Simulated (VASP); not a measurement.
## Li2TaCoCuC2N2 (an interface model): single point with r2SCAN

Li2TaCoCuC2N2 (an interface model):

```
Co Li C Ta Cu N
1.0
    -5.47603    0.09727    0.09958
     0.71896    2.86234   -0.07956
     0.11757    0.15164   -6.44469
Co Li C Ta Cu N
1 2 2 1 1 2
Direct
  0.90736 0.88729 0.77655
  0.41573 0.63751 0.90504
  0.41778 0.14172 0.63788
  0.15723 0.51649 0.71965
  0.66753 0.26933 0.84142
  0.07970 0.33235 0.40821
  0.62214 0.60965 0.17335
  0.26457 0.43258 0.11296
  0.95964 0.78786 0.22605
```

* Program: VASP 6.6.1
* Task: single point
* Functional: r2SCAN
* Potentials or basis: VASP PAW PBE potentials, release 64 (Co, Li_sv, C, Ta_pv, Cu, N)
* Cutoff: 720 eV
* k mesh: 4 × 6 × 3, shifted
* Occupations: fermi-dirac, width 0.1 eV
* Spin: no spin polarisation

```json
{"Pressure": "2.6 GPa", "Largest force": "5.331 eV/Å", "Band gap on the k mesh": "zero (an odd number of electrons rules out a gap without spin polarisation)"}
```

Forces on the atoms (eV/Å):
```
Co   0.945 -0.561 -0.671
Li  -1.217  1.439  2.001
Li  -0.470 -0.394  0.581
C    2.225 -0.130  2.250
C   -3.167  0.953 -0.376
Ta   1.431  0.409  4.054
Cu   0.539 -0.569 -0.323
N   -0.858 -0.434 -5.244
N    0.572 -0.712 -2.272
```

Stress tensor (GPa, compression positive):
```
 4.05 -1.66 12.59
-1.66 -0.23  0.53
12.59  0.53  3.99
```

Levels at points of the mesh, in eV from the Fermi level:
| k point | band 24 | band 25 | band 26 | band 27 | band 28 | band 29 | band 30 | band 31 |
| --- | --- | --- | --- | --- | --- | --- | --- | --- |
| (0.12, 0.08, 0.17) | -1.17 | -0.93 | -0.42 | -0.31 | 0.29 | 0.53 | 0.81 | 1.72 |

Run time: 34 min on 1 thread of Intel Xeon 8259CL, with other jobs on the host, peak memory 0.47 GiB.

Caveat: the k points lie up to 0.36 Å⁻¹ apart, too coarse for converged energies and pressures of a metal; the PAW data sets were made with another functional, which shifts forces and pressure a little; spin-orbit coupling is left out, which moves the levels of the heavy elements; an odd number of electrons without spin polarisation forces a metal; a magnetic or distorted state may lie lower; the run has no spin polarisation. Spin polarisation is off, so any magnetic state and its effect on volume and gap are missing.
